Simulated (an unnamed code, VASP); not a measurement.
# HfSi3O2 in VASP and in the unnamed code

```xyz
6
Lattice="3.2500 0.0000 0.0000 -1.6250 2.8146 0.0000 0.0000 0.0000 8.6600" Properties=species:S:1:pos:R:3 pbc="T T T"
Hf    0.0000    0.0000    0.0000
Si    0.0000    1.8764    2.6846
Si    1.6250    0.9382    5.9754
Si    0.0000    0.0000    4.3300
O     0.0000    1.8764    0.9699
O     1.6250    0.9382    7.6901
```

Alike in both runs: task relaxation of cell and atoms; functional PBE; k mesh 6 × 6 × 2; occupations gaussian, width 0.2 eV; no spin polarisation.

|  | VASP | unnamed code |
| --- | --- | --- |
| version | VASP 6.6.1 | unnamed code |
| potentials or method | VASP PAW PBE potentials, release 64 (Hf_pv, Si, O), cutoff 600 eV | scalar-relativistic, plane waves, PAW |
| valence electrons in the cell | 34 | 50 |

|  | VASP | unnamed code | unnamed code less VASP |
| --- | --- | --- | --- |
| gap on the k mesh at the Fermi level, each at its own relaxed structure (eV) | none | none | - |
| relaxed volume (Å³/atom) | 17.44 | 14.45 | -2.993 |
| relaxed cell length with the largest relative difference (Å) | 11.748 | 7.094 | -4.6540 |

A gap of «none» marks a metal or a gap that the smearing closes. One of these differences is far larger than is usual between the two programs; its cause wasn't traced. VASP's potentials hold 34 valence electrons a cell and the unnamed code's 50, so a difference there can come from the potentials and not from the codes.

The k mesh is coarse, so the values compare programs but aren't converged. Spin-orbit coupling is off throughout. Noted on VASP's run: the volume moved by over 15 %.

Cost of the runs:

- unnamed code: 22 s of wall time on 1 thread of an Intel Xeon 6975P-C (Granite Rapids), started by `dft run input.yaml --threads 1 --pin off --max-ram 2560MiB --backend cpu --events-out ev --progress --plain --runs-dir out`.

Each run was timed once on a host shared with other jobs, which can slow it. The unnamed code's time covers its whole relaxation, of 11 steps. The unnamed code was a development build. These times show the scale of the cost.
